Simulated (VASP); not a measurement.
# PbO: single point with PBE

The system is PbO.

```
Pb O
1.0
     0.00000    2.63589    2.63589
     2.63589    0.00000    2.63589
     2.63589    2.63589    0.00000
Pb O
1 1
Direct
  0.00000 0.00000 0.00000
  0.25000 0.25000 0.25000
```

This cell differs from its parent crystal: strain -5.8%.

- Program: VASP 6.6.1
- Task: single point
- Functional: PBE
- Potentials or basis: VASP PAW PBE potentials, release 64 (Pb_d, O)
- Cutoff: 600 eV
- k mesh: 8 × 8 × 8
- Occupations: fermi-dirac, width 0.02 eV
- Spin: no spin polarisation
- Dipole correction: no
- Further INCAR settings: ALGO = Normal; EDIFF = 1e-06; NBANDS = 17

- Pressure: 20.8 GPa
- Band gap on the k mesh: zero (bands 10 and 11 overlap by 0.17 eV)

Levels at points of the mesh, in eV from the Fermi level:
```tsv
k point	band 7	band 8	band 9	band 10	band 11	band 12	band 13	band 14
(0.00, 0.00, 0.00)	-7.11	-3.26	-3.26	-3.26	5.67	5.67	5.67	9.15
(0.50, 0.00, 0.00)	-9.03	-3.88	-3.88	-2.63	2.15	5.87	5.87	8.86
(0.50, 0.50, 0.00)	-8.87	-4.87	-4.87	-0.17	-0.17	6.05	6.40	6.40
```

Run time: 23 s on 1 thread of Intel Xeon 8481C (shared host), peak memory 0.18 GiB.

Caveat: the cell differs from its parent crystal (strain -5.8%); the cell stands under pressure; the structure was generated, so it needn't be the stable form of PbO; semilocal functionals underestimate gaps, and a narrow one can read as zero; spin-orbit coupling is left out, which moves the levels of the heavy elements.
